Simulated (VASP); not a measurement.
# GaN in VASP: single point with PBEsol

Aim: the single point of GaN with PBEsol.

Program: VASP 6.6.1. These are calculated values, not measurements. Logs are shortened: lines on timing, memory, paths and dates and some standing lists are left out, and cuts for length are marked.

## 1. The cell of the first run

The cell holds a slab with vacuum, 2 atoms: a = 3.148 Å, b = 3.148 Å, c = 21.320 Å, α = 90.00°, β = 90.00°, γ = 120.00°.

## 2. Single point, PBEsol, non-collinear spin, zero start, spin-orbit coupling

The input, INCAR:

```
ALGO     = Normal         # electronic algorithm
DIPOL    = 0.5 0.5 0.640
EDIFF    = 1E-6           # SCF threshold, eV
ENCUT    = 520            # plane-wave cutoff, eV
GGA      = PS             # functional
GGA_COMPAT= F            
IDIPOL   = 3            
ISIF     = 2              # what is computed and relaxed
ISMEAR   = 0              # smearing method
LASPH    = T              # aspherical terms in the spheres
LCHARG   = F              # write CHGCAR
LDIPOL   = T            
LORBIT   = 11             # projections on sites
LORBMOM  = T            
LREAL    = F              # projectors in reciprocal space
LSORBIT  = T              # spin-orbit coupling
LWAVE    = F              # write WAVECAR
MAGMOM   = 0 0 0 0 0 0    # initial moments
NBANDS   = 30             # bands
NELM     = 200            # most SCF steps
NELMDL   = -8           
PREC     = Accurate       # precision mode
SIGMA    = 0.04           # smearing width, eV
```

The input, KPOINTS:

```
k-points
0
Gamma
  12 12 1
```

The input, POSCAR:

```
GaN
1.0
    3.1477925261      0.0000000000      0.0000000000
   -1.5738962631      2.7260682935      0.0000000000
    0.0000000000      0.0000000000     21.3200000000
Ga N
1 1
Direct
    0.3333333333      0.6666666667      0.6388484909
    0.0000000000      0.0000000000      0.6406815064
```

Potentials or basis: VASP PAW PBE potentials, release 64 (Ga_d, N).

Started as:

```console
$ cat potpaw_PBE.64/Ga_d/POTCAR potpaw_PBE.64/N/POTCAR > POTCAR
$ mpirun -np 1 vasp_ncl > vasp.out
```

OUTCAR:

```text
EDIFF = 1E-6
   ENCUT = 520
   GGA = PS
   ISIF = 2
   ISMEAR = 0
   LASPH = T
   LORBIT = 11
   LREAL = F
   LSORBIT = T
   NELM = 200
   NELMDL = -8
   PREC = Accurate

 ion  position               nearest neighbor table
   1  0.333  0.667  0.639-   2 1.82   2 1.82   2 1.82
   2  0.000  0.000  0.641-   1 1.82   1 1.82   1 1.82

  LATTYP: Found a hexagonal cell.
 ALAT       =     3.1477925261
 C/A-ratio  =     6.7730003878

  Lattice vectors:

 A1 = (   3.1477925261,   0.0000000000,   0.0000000000)
 A2 = (  -1.5738962631,   2.7260682935,   0.0000000000)
 A3 = (   0.0000000000,   0.0000000000,  21.3200000000)

Analysis of symmetry for initial positions (statically):
=====================================================================
 Subroutine PRICEL returns:
 Original cell was already a primitive cell.

 Routine SETGRP: Setting up the symmetry group for a
 hexagonal supercell.

 Subroutine GETGRP returns: Found  6 space group operations
 (whereof  6 operations were pure point group operations)
 out of a pool of 24 trial point group operations.

The static configuration has the point symmetry C_3v.

Analysis of symmetry for dynamics (positions and initial velocities):
=====================================================================
 Subroutine PRICEL returns:
 Original cell was already a primitive cell.

 Routine SETGRP: Setting up the symmetry group for a
 hexagonal supercell.

 Subroutine GETGRP returns: Found  6 space group operations
 (whereof  6 operations were pure point group operations)
 out of a pool of 24 trial point group operations.

The dynamic configuration has the point symmetry C_3v.

Analysis of structural, dynamic, and magnetic symmetry:
=====================================================================
 Subroutine PRICEL returns:
 Original cell was already a primitive cell.

 Routine SETGRP: Setting up the symmetry group for a
 hexagonal supercell.

 Subroutine GETGRP returns: Found  6 space group operations
 (whereof  6 operations were pure point group operations)
 out of a pool of 24 trial point group operations.

The overall configuration has the point symmetry C_3v.

 Subroutine INISYM returns: Found  6 space group operations
 (whereof  6 operations are pure point group operations),
 and found     1 'primitive' translations

----------------------------------------------------------------------------------------

                                     Primitive cell

  volume of cell :     182.9490

  direct lattice vectors                    reciprocal lattice vectors
     3.147792526  0.000000000  0.000000000     0.317682945  0.183414334  0.000000000
    -1.573896263  2.726068294  0.000000000     0.000000000  0.366828668  0.000000000
     0.000000000  0.000000000 21.320000000     0.000000000  0.000000000  0.046904315

  length of vectors
     3.147792526  3.147792526 21.320000000     0.366828668  0.366828668  0.046904315

  position of ions in fractional coordinates (direct lattice)
     0.333333333  0.666666667  0.638848491
     0.000000000  0.000000000  0.640681506

  ion indices of the primitive-cell ions
   primitive index   ion index
                 1           1
                 2           2

----------------------------------------------------------------------------------------

 KPOINTS: k-points

Automatic generation of k-mesh.
 Grid dimensions read from file:
 generate k-points for:   12   12    1

 Generating k-lattice:

  Cartesian coordinates                     Fractional coordinates (reciprocal lattice)
     0.026473579  0.015284528  0.000000000     0.083333333 -0.000000000  0.000000000
     0.000000000  0.030569056  0.000000000     0.000000000  0.083333333  0.000000000
     0.000000000  0.000000000  0.046904315     0.000000000  0.000000000  1.000000000

  Length of vectors
     0.030569056  0.030569056  0.046904315

[... 100 lines left out ...]
  ext. energy  EPLUGINS =         0.00000000
  ---------------------------------------------------
  free energy    TOTEN  =       -12.24650660 eV

  energy without entropy =      -12.24650660  energy(sigma->0) =      -12.24650660

 E-fermi :  -3.8903     XC(G=0):  -2.1010

 val. band max:       -4.1078429936   @ k =   0.3333   0.3333   0.0000
 cond. band min:      -1.5938363760   @ k =   0.0000   0.0000   0.0000
 fundamental gap:      2.5140066175
 Fermi energy:        -3.8902553302

 k-point     1 :       0.0000    0.0000    0.0000
  band No.  band energies     occupation
      1     -19.6111      1.00000
      2     -19.6111      1.00000
      3     -17.6128      1.00000
      4     -17.6128      1.00000
      5     -17.2316      1.00000
      6     -17.2316      1.00000
[... 781 lines left out ...]
     29       4.9625      0.00000
     30       4.9835      0.00000

 [... further k-points ...]

------------------------ aborting loop because EDIFF is reached ----------------------------------------

 vacuum level on the upper side and lower side of the slab       (xc-potential included)        -0.061        -0.297

  FORCE on cell =-STRESS in cart. coord.  units (eV):
  Direction    XX          YY          ZZ          XY          YZ          ZX
  --------------------------------------------------------------------------------------
  -------------------------------------------------------------------------------------
  Total        1.1664294      1.1664294     -0.0195531     -0.0000000      0.0000000     -0.0000000
  in kB       10.2150151     10.2150151     -0.1712364     -0.0000000      0.0000000     -0.0000000
  external PRESSURE =       6.7529313 kB  Pullay stress =       0.0000000 kB

 VOLUME and BASIS-vectors are now :
 -----------------------------------------------------------------------------
  energy-cutoff  :      520.00
  volume of cell :      182.95
      direct lattice vectors                 reciprocal lattice vectors
     3.147792526  0.000000000  0.000000000     0.317682945  0.183414334  0.000000000
    -1.573896263  2.726068294  0.000000000     0.000000000  0.366828668  0.000000000
     0.000000000  0.000000000 21.320000000     0.000000000  0.000000000  0.046904315

 POSITION                                       TOTAL-FORCE (eV/Angst)
 -----------------------------------------------------------------------------------
     -0.00000      1.81738     13.62025         0.000000     -0.000000      0.139769
      0.00000      0.00000     13.65933        -0.000000      0.000000     -0.139769
 -----------------------------------------------------------------------------------
    total drift:                               -0.000005      0.000003      0.000102

  FREE ENERGIE OF THE ION-ELECTRON SYSTEM (eV)
  ---------------------------------------------------
  free  energy   TOTEN  =       -12.2465066039 eV

  energy  without entropy=      -12.2465066039  energy(sigma->0) =      -12.24650660

 vacuum level on the upper side and lower side of the slab         1.214         0.973

 orbital moment (x)

 # of ion     p       d       tot
 ----------------------------------------
  1         0.000   0.000   0.000
  2         0.000   0.000   0.000
 ----------------------------------------
            0.000   0.000   0.000

 orbital moment (y)

 # of ion     p       d       tot
 ----------------------------------------
  1        -0.000  -0.000  -0.000
  2         0.000   0.000   0.000
 ----------------------------------------
            0.000  -0.000  -0.000

 orbital moment (z)

 # of ion     p       d       tot
 ----------------------------------------
  1         0.000  -0.000   0.000
  2        -0.000   0.000  -0.000
 ----------------------------------------
           -0.000  -0.000  -0.000

 Spin-Orbit-Coupling matrix elements

 Ion:    1  E_soc:     -0.0116088
 l=   1
     0.0000000    -0.0010194    -0.0012138
    -0.0010194     0.0000000    -0.0010194
    -0.0012138    -0.0010194     0.0000000
 l=   2
     0.0000000    -0.0001657     0.0000000    -0.0001657    -0.0006830
    -0.0001657     0.0000000    -0.0005227    -0.0001606    -0.0001657
     0.0000000    -0.0005227     0.0000000    -0.0005227     0.0000000
    -0.0001657    -0.0001606    -0.0005227     0.0000000    -0.0001657
    -0.0006830    -0.0001657     0.0000000    -0.0001657     0.0000000
 l=   3
     0.0000000     0.0000000     0.0000000     0.0000000     0.0000000     0.0000000     0.0000000
     0.0000000     0.0000000     0.0000000     0.0000000     0.0000000     0.0000000     0.0000000
     0.0000000     0.0000000     0.0000000     0.0000000     0.0000000     0.0000000     0.0000000
     0.0000000     0.0000000     0.0000000     0.0000000     0.0000000     0.0000000     0.0000000
     0.0000000     0.0000000     0.0000000     0.0000000     0.0000000     0.0000000     0.0000000
     0.0000000     0.0000000     0.0000000     0.0000000     0.0000000     0.0000000     0.0000000
     0.0000000     0.0000000     0.0000000     0.0000000     0.0000000     0.0000000     0.0000000

 Ion:    2  E_soc:     -0.0001071
 l=   1
     0.0000000    -0.0000189    -0.0000157
    -0.0000189     0.0000000    -0.0000189
    -0.0000157    -0.0000189     0.0000000
 l=   2
     0.0000000     0.0000000     0.0000000     0.0000000     0.0000000
     0.0000000     0.0000000     0.0000000     0.0000000     0.0000000
     0.0000000     0.0000000     0.0000000     0.0000000     0.0000000
     0.0000000     0.0000000     0.0000000     0.0000000     0.0000000
     0.0000000     0.0000000     0.0000000     0.0000000     0.0000000
 l=   3
     0.0000000     0.0000000     0.0000000     0.0000000     0.0000000     0.0000000     0.0000000
     0.0000000     0.0000000     0.0000000     0.0000000     0.0000000     0.0000000     0.0000000
     0.0000000     0.0000000     0.0000000     0.0000000     0.0000000     0.0000000     0.0000000
     0.0000000     0.0000000     0.0000000     0.0000000     0.0000000     0.0000000     0.0000000
     0.0000000     0.0000000     0.0000000     0.0000000     0.0000000     0.0000000     0.0000000
     0.0000000     0.0000000     0.0000000     0.0000000     0.0000000     0.0000000     0.0000000
     0.0000000     0.0000000     0.0000000     0.0000000     0.0000000     0.0000000     0.0000000

 total charge

# of ion       s       p       d       tot
------------------------------------------
    1        0.852   0.975  10.191  12.018
    2        1.214   2.541   0.000   3.755
--------------------------------------------------
tot          2.065   3.517  10.191  15.773

 magnetization (x)

# of ion       s       p       d       tot
------------------------------------------
    1       -0.000   0.000   0.000   0.000
    2        0.000   0.000   0.000   0.000
--------------------------------------------------
tot         -0.000   0.000   0.000   0.000

 magnetization (y)

# of ion       s       p       d       tot
------------------------------------------
    1       -0.000   0.000   0.000  -0.000
    2        0.000   0.000   0.000   0.000
--------------------------------------------------
tot         -0.000   0.000   0.000  -0.000

 magnetization (z)

# of ion       s       p       d       tot
------------------------------------------
    1       -0.000   0.000  -0.000   0.000
    2        0.000  -0.000   0.000  -0.000
--------------------------------------------------
tot          0.000  -0.000  -0.000  -0.000
```

Run time: 16 min. Hardware: 1 thread of Oxide Virtual Turin-like, shared host; peak memory 0.73 GiB.

What came out:

```yaml
Free_energy: -12.2465 eV
Largest_force: 0.140 eV/Å
Net_moment: 0.00 μB per cell
Valence_electrons_inside_the_program's_atomic_spheres: Ga 12.02; N 3.75
```

Forces on the atoms (eV/Å):
```
Ga   0.000  0.000  0.140
N    0.000  0.000 -0.140
```

Moments on the atoms (μB; x, y, z):
```
Ga  0.00 0.00 0.00
N   0.00 0.00 0.00
```

Caveat: the PAW data sets were made with another functional, which shifts forces and pressure a little.
